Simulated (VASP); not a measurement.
**W: single point with PBEsol**

The system is W.

```
W
1.0
     0.00000    2.03000    2.03000
     2.03000    0.00000    2.03000
     2.03000    2.03000    0.00000
W
1
Direct
  0.00000 0.00000 0.00000
```

This isn't the form of W at room conditions, which is bcc.

- Program: VASP 6.6.1
- Task: single point
- Functional: PBEsol
- Potentials or basis: VASP PAW PBE potentials, release 64 (W_sv)
- Cutoff: 500 eV
- k mesh: 17 × 17 × 17
- Occupations: methfessel-paxton, width 0.1 eV
- Spin: no spin polarisation
- Dipole correction: no
- Further INCAR settings: ALGO = Normal; EDIFF = 1e-06; NBANDS = 13

```json
{
  "Pressure": "-12.1 GPa",
  "Band gap on the k mesh": "zero (bands 7 and 8 overlap by 3.33 eV)"
}
```

Levels at points of the mesh, in eV from the Fermi level:
```tsv
k point	band 5	band 6	band 7	band 8	band 9	band 10
(0.00, 0.00, 0.00)	-8.90	-0.53	-0.53	-0.53	2.50	2.50
```

It took 16 s on 1 thread of Intel(R) Xeon(R) Processor (Emerald Rapids), on a shared host, peak memory 0.17 GiB.

Caveat: the cell stands under tension; the PAW data sets were made with another functional, which shifts forces and pressure a little; spin-orbit coupling is left out, which moves the levels of the heavy elements.
